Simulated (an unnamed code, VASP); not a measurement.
## Two plane-wave programs on Ti2H

INCAR

```
SYSTEM = Ti2H
ALGO = Normal
EDIFF = 1E-7
ENCUT = 520
GGA = PS
ISIF = 2
ISMEAR = 0
LASPH = .TRUE.
LCHARG = .TRUE.
LELF = .TRUE.
LREAL = .FALSE.
LVHAR = .TRUE.
LWAVE = .FALSE.
NBANDS = 20
NELM = 100
PREC = Accurate
SIGMA = 0.1
```

KPOINTS

```
k-points
0
G
  16 16 10
  0 0 0
```

POSCAR

```
Ti2H
1.0
    2.7798311000      0.0000000000      0.0000000000
    0.0000000000      2.7798311000      0.0000000000
    0.0000000000      0.0000000000      4.7043012000
Ti H
2 1
Direct
    0.0000000000      0.0000000000      0.3125440000
    0.5000000000      0.5000000000      0.8324890000
    0.5000000000      0.5000000000      0.2529960000
```

Input for the unnamed code:

```yaml
crystal:
  lattice:
    - [2.7798311, 0.0, 0.0]
    - [0.0, 2.7798311, 0.0]
    - [0.0, 0.0, 4.7043012]
  atoms:
    - { symbol: Ti, position: [0.0, 0.0, 0.312544] }
    - { symbol: Ti, position: [0.5, 0.5, 0.832489] }
    - { symbol: H, position: [0.5, 0.5, 0.252996] }
basis:
  ecutwfc: 420
kpoints:
  mp_grid: { grid: [16, 16, 10] }
  band_path:
    path:
      - [[0.0, 0.0, 0.0], [0.0, 0.5, 0.0], [0.5, 0.5, 0.0], [0.0, 0.0, 0.0], [0.0, 0.0, 0.5], [0.0, 0.5, 0.5], [0.5, 0.5, 0.5], [0.0, 0.0, 0.5]]
      - [[0.0, 0.5, 0.0], [0.0, 0.5, 0.5]]
      - [[0.5, 0.5, 0.0], [0.5, 0.5, 0.5]]
    npoints: 14
hamiltonian:
  xc: pbesol
scf:
  occupations: { method: gaussian, width: 0.1 }
  n_extra_bands: 7
output:
  forces: true
  stress: true
  eigenvalues: true
  populations: true
  dos: { projected: true, de: 0.02, nscf_kmesh: { grid: [20, 20, 12] } }
  bader: true
  write_density: true
  write_potential: true
  elf: true
  volumetric_format: npy
```

Alike in both runs: task single point; functional PBEsol; k mesh 16 × 16 × 10; occupations gaussian, width 0.1 eV; no spin polarisation.

|  | VASP | unnamed code |
| --- | --- | --- |
| version | VASP 6.6.1 | unnamed code |
| potentials or method | VASP PAW PBE potentials, release 64 (Ti_sv, H), cutoff 520 eV | scalar-relativistic, plane waves, PAW |
| valence electrons in the cell | 25 | 25 |

The unnamed code gave:

- gap on the k mesh at the Fermi level (eV): none
- pressure (GPa): -4.5
- traceless stress, the component that is largest in VASP (GPa): 0.29
- rms of the force components (eV/Å): 0.021

Question: Which values does VASP return?

Answer: gap on the k mesh at the Fermi level (eV): none; pressure (GPa): -4.6; traceless stress, the component that is largest in VASP (GPa): 0.29; rms of the force components (eV/Å): 0.020.

VASP's potentials were made for PBE, not for PBEsol. Atom by atom the forces differ by 0.001 eV/Å (rms over components). A gap of «none» marks a metal or a gap that the smearing closes.

Run times:

- unnamed code: 39 s of wall time on 1 thread of an Intel Xeon Platinum 8488C (Sapphire Rapids), started by `dft run input.yaml --threads 1 --pin off --max-ram 3072MiB --backend cpu --events-out ev --progress --plain --runs-dir out`.

Each run was timed once on a shared host, so it is rough. A time includes anything else that the run computed. The unnamed code was a development build. These times show the scale of the cost.
